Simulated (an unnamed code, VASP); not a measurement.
One calculation of AlH6, two programs

The input INCAR:

```
SYSTEM = AlH6
ALGO = Normal ; EDIFF = 1E-7
EDIFFG = -0.04 ; ENCUT = 1230
GGA = PE ; GGA_COMPAT = .FALSE.
IBRION = 2 ; ISIF = 3
ISMEAR = 0 ; LASPH = .TRUE.
LCHARG = .FALSE. ; LREAL = .FALSE.
LWAVE = .FALSE. ; NELM = 120
NELMIN = 4 ; NSW = 90
PREC = Accurate ; SIGMA = 0.1
```

KPOINTS

```
k-points
0
G
  3 3 6
  0 0 0
```

File POSCAR:

```
AlH6
1.0
    5.9188569797      0.0000000000      0.0000000000
   -2.9594284899      5.1258805058      0.0000000000
    0.0000000000      0.0000000000      2.8415547909
Al H
1 6
Direct
    0.0000000000      0.0000000000      0.5000000000
    0.5649566109      0.0000000000      0.5000000000
    0.0000000000      0.5649566109      0.5000000000
    0.4350433891      0.4350433891      0.5000000000
    0.4350433891      0.0000000000      0.5000000000
    0.0000000000      0.4350433891      0.5000000000
    0.5649566109      0.5649566109      0.5000000000
```

Input for the unnamed code:

```yaml
crystal:
  lattice:
    - [5.9188569797, 0.0, 0.0]
    - [-2.9594284899, 5.1258805058, 0.0]
    - [0.0, 0.0, 2.8415547909]
  atoms:
    - { symbol: Al, position: [0.0, 0.0, 0.5] }
    - { symbol: H, position: [0.5649566109, 0.0, 0.5] }
    - { symbol: H, position: [0.0, 0.5649566109, 0.5] }
    - { symbol: H, position: [0.4350433891, 0.4350433891, 0.5] }
    - { symbol: H, position: [0.4350433891, 0.0, 0.5] }
    - { symbol: H, position: [0.0, 0.4350433891, 0.5] }
    - { symbol: H, position: [0.5649566109, 0.5649566109, 0.5] }
basis:
  ecutwfc: 420
kpoints:
  mp_grid: { grid: [3, 3, 6] }
hamiltonian:
  xc: pbe
scf:
  occupations: { method: gaussian, width: 0.1 }
  lower_state_search: "off"
output:
  forces: true
  stress: true
  eigenvalues: true
relax:
  adjacent_minimum: "off"
  f_tol: 0.04
  max_steps: 70
  cell: { stress_tol: 0.4 }
```

Alike in both runs: task relaxation of cell and atoms; functional PBE; k mesh 3 × 3 × 6; occupations gaussian, width 0.1 eV; no spin polarisation.

```csv
,VASP,unnamed code
version,VASP 6.6.1,unnamed code
potentials or method,"VASP PAW PBE potentials, release 64 (Al, H_h)","scalar-relativistic, plane waves, PAW"
plane-wave cutoff (eV),1230,420
valence electrons in the cell,9,9
```

|  | VASP | unnamed code | unnamed code less VASP |
| --- | --- | --- | --- |
| gap on the k mesh at the Fermi level, each at its own relaxed structure (eV) | none | none | - |
| relaxed volume (Å³/atom) | 11.72 | 11.49 | -0.231 |
| relaxed length of the cell vector where the two differ most in proportion (Å) | 5.936 | 5.877 | -0.0585 |

A gap of «none» marks a metal or a gap that the smearing closes.

The k mesh is coarse, so the values compare programs but aren't converged.

How long it took:

|  | unnamed code | VASP |
| --- | --- | --- |
| wall time | 4.3 s | not given |
| run on | 1 thread | 1 core |
| processor | Intel Xeon at 2.7 GHz | AMD EPYC 9R45 (Zen 5) |
| launch command | `dft run input.yaml --threads 1 --pin off --max-ram 2560MiB --backend cpu --events-out ev --progress --plain --runs-dir out` | `mpirun -np 1 vasp_std > vasp.out` |

Each time is that of a single run on a host shared with other jobs, which can slow it. The unnamed code's time covers its whole relaxation, of 5 steps. The unnamed code was a development build. These times show the scale of the cost.
